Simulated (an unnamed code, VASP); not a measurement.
Two plane-wave programs on SiO2

```xyz
18
Lattice="0.0000 4.9218 0.0000 -4.2625 2.4609 0.0000 -0.3551 0.6150 10.8337" Properties=species:S:1:pos:R:3 pbc="T T T"
Si   -2.2629    1.3070    6.3196
Si   -2.2629    1.3070    0.9028
Si    0.0000    2.3094    8.1253
Si    0.0000    2.3094    2.7084
Si   -1.9995    3.7679    9.9309
Si   -1.9995    3.7679    4.5140
O    -0.6156    3.2439    9.2913
O    -0.6156    3.2439    3.8744
O    -3.1167    3.8337    8.7649
O    -3.1167    3.8337    3.3481
O    -1.1457    1.3728    7.4856
O    -1.1457    1.3728    2.0688
O    -2.5009    2.7676    5.6801
O    -2.5009    2.7676    0.2633
O    -3.6469    5.7048    6.9593
O    -3.6469    5.7048    1.5424
O    -1.7615    5.2285   10.5704
O    -1.7615    5.2285    5.1536
```

Alike in both runs: task single point; functional r2SCAN; k mesh 5 × 5 × 2; occupations gaussian, width 0.05 eV; no spin polarisation.

|  | VASP | unnamed code |
| --- | --- | --- |
| version | VASP 6.6.1 | unnamed code |
| potentials or method | VASP PAW PBE potentials, release 64 (Si, O), cutoff 660 eV | scalar-relativistic, plane waves, PAW |
| valence electrons in the cell | 96 | 96 |

The unnamed code gave:

```
gap on the k mesh at the Fermi level (eV)                     : 3.95
least direct gap on the mesh (eV)                             : 4.00
pressure (GPa)                                                : 1.1
traceless stress, the component that is largest in VASP (GPa) : -7.17
rms of the force components (eV/Å)                            : 1.872
```

Which values does VASP return?

gap on the k mesh at the Fermi level (eV): 3.93; least direct gap on the mesh (eV): 3.99; pressure (GPa): 1.0; traceless stress, the component that is largest in VASP (GPa): -7.22; rms of the force components (eV/Å): 1.877.

VASP's potentials were made for PBE, not for r2SCAN. Atom by atom the forces differ by 0.022 eV/Å (rms over components).

Cost of the runs:

|  | VASP | unnamed code |
| --- | --- | --- |
| wall time | not given | 40 s |
| run on | 1 core | 2 threads |
| processor | Intel Xeon 6975P-C (Granite Rapids) | AMD EPYC 7R43 (Zen 3) |
| launch command | `mpirun -np 1 vasp_std > vasp.out` | `dft run input.yaml --threads 2 --pin off --max-ram 5120MiB --backend cpu --events-out ev --progress --plain --runs-dir out` |

Each run was timed once on a shared host, so it is rough. A time includes anything else that the run computed. The unnamed code was a development build. These times show the scale of the cost.
